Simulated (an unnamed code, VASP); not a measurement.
**Two plane-wave programs on Ta4W**

INCAR

```
PREC = Accurate
ENCUT = 520
EDIFF = 1E-6
ISMEAR = 0
SIGMA = 0.1
LREAL = F
LASPH = T
NELM = 80
ALGO = Normal
ISIF = 2
LWAVE = F
LCHARG = F
GGA = PE
NBANDS = 37
```

File KPOINTS:

```
regular mesh
0
Gamma
  6 6 6
```

POSCAR

```
Ta4W
1.0
    2.3230572000      1.3412177000      4.7545499000
   -2.3230572000      1.3412177000      4.7545499000
    0.0000000000     -2.6824354000      4.7545499000
Ta W
4 1
Direct
    0.8975130000      0.8975130000      0.8975130000
    0.1024870000      0.1024870000      0.1024870000
    0.6956100000      0.6956100000      0.6956100000
    0.3043900000      0.3043900000      0.3043900000
    0.5000000000      0.5000000000      0.5000000000
```

Input for the unnamed code:

```yaml
crystal:
  lattice:
    - [2.3230572, 1.3412177, 4.7545499]
    - [-2.3230572, 1.3412177, 4.7545499]
    - [0.0, -2.6824354, 4.7545499]
  atoms:
    - { symbol: Ta, position: [0.897513, 0.897513, 0.897513] }
    - { symbol: Ta, position: [0.102487, 0.102487, 0.102487] }
    - { symbol: Ta, position: [0.69561, 0.69561, 0.69561] }
    - { symbol: Ta, position: [0.30439, 0.30439, 0.30439] }
    - { symbol: W, position: [0.5, 0.5, 0.5] }
basis:
  ecutwfc: 420
kpoints:
  mp_grid: { grid: [6, 6, 6] }
hamiltonian:
  xc: pbe
scf:
  occupations: { method: gaussian, width: 0.1 }
  lower_state_search: "off"
output:
  forces: true
  stress: true
  eigenvalues: true
```

Alike in both runs: task single point; functional PBE; k mesh 6 × 6 × 6; occupations gaussian, width 0.1 eV; no spin polarisation.

|  | VASP | unnamed code |
| --- | --- | --- |
| version | VASP 6.6.1 | unnamed code |
| potentials or method | VASP PAW PBE potentials, release 64 (Ta_pv, W_sv) | scalar-relativistic, plane waves, PAW |
| plane-wave cutoff (eV) | 520 | 420 |
| valence electrons in the cell | 58 | 66 |

The unnamed code gave:

| Property | Result |
| --- | --- |
| gap on the k mesh at the Fermi level (eV) | none |
| pressure (GPa) | 0.3 |
| traceless stress, the component that is largest in VASP (GPa) | 0.10 |
| rms of the force components (eV/Å) | 0.015 |

**Question.** What did VASP give for the same quantities?

**Answer.** gap on the k mesh at the Fermi level (eV): none; pressure (GPa): 0.4; traceless stress, the component that is largest in VASP (GPa): 0.11; rms of the force components (eV/Å): 0.011.

Atom by atom the forces differ by 0.004 eV/Å (rms over components). A gap of «none» marks a metal or a gap that the smearing closes. With one functional, cell and mesh, what is left measures potentials, basis and numerics. VASP's potentials hold 58 valence electrons a cell and the unnamed code's 66, so a difference there can come from the potentials and not from the codes.

Spin-orbit coupling is off throughout.

Time and hardware:

- unnamed code: 5.7 s of wall time on 1 thread of an Intel Xeon Platinum 8375C (Ice Lake), started by `dft run input.yaml --threads 1 --pin off --max-ram 3072MiB --backend cpu --events-out ev --progress --plain --runs-dir out`.

Each time is that of a single run on a host shared with other jobs, which can slow it. A run may also have computed things that aren't shown. The unnamed code was a development build.
